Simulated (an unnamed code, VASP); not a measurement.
# One calculation of Ta3Se, two programs

```xyz
8
Lattice="6.0575 0.0000 0.0000 -3.0288 5.2460 0.0000 0.0000 0.0000 4.8621" Properties=species:S:1:pos:R:3 pbc="T T T"
Ta    3.0288    3.4938    1.2155
Ta   -1.5114    4.3699    3.6466
Ta    1.5174    0.8761    1.2155
Ta    0.0000    1.7522    3.6466
Ta    4.5401    0.8761    1.2155
Ta    1.5114    4.3699    3.6466
Se    0.0000    3.4973    1.2155
Se    3.0288    1.7487    3.6466
```

Alike in both runs: task single point; functional r2SCAN; k mesh 3 × 3 × 4; occupations gaussian, width 0.1 eV; no spin polarisation.

|  | VASP | unnamed code |
| --- | --- | --- |
| version | VASP 6.6.1 | unnamed code |
| potentials or method | VASP PAW PBE potentials, release 64 (Ta_pv, Se) | scalar-relativistic, plane waves, PAW |
| plane-wave cutoff (eV) | 550 | 500 |
| valence electrons in the cell | 78 | 110 |

The unnamed code gave:

* gap on the k mesh at the Fermi level (eV): none
* pressure (GPa): -14.5
* traceless stress, the component that is largest in VASP (GPa): 5.67
* rms of the force components (eV/Å): 0.644

Question: Estimate VASP's values.

Answer: gap on the k mesh at the Fermi level (eV): none; pressure (GPa): -14.1; traceless stress, the component that is largest in VASP (GPa): 5.65; rms of the force components (eV/Å): 0.647.

VASP's potentials were made for PBE, not for r2SCAN. Atom by atom the forces differ by 0.003 eV/Å (rms over components). A gap of «none» marks a metal or a gap that the smearing closes. VASP's potentials hold 78 valence electrons a cell and the unnamed code's 110, so a difference there can come from the potentials and not from the codes.

The k mesh is coarse, so the values compare programs but aren't converged. Spin-orbit coupling is off throughout.

Run times:

- unnamed code: 24 s of wall time on 1 thread of an Arm Neoverse N1, started by `dft run input.yaml --threads 1 --pin off --max-ram 2560MiB --backend cpu --events-out ev --progress --plain --runs-dir out`.

Each run was timed once on a host shared with other jobs, which can slow it. A run may also have computed things that aren't shown. The unnamed code was a development build. These times show the scale of the cost.
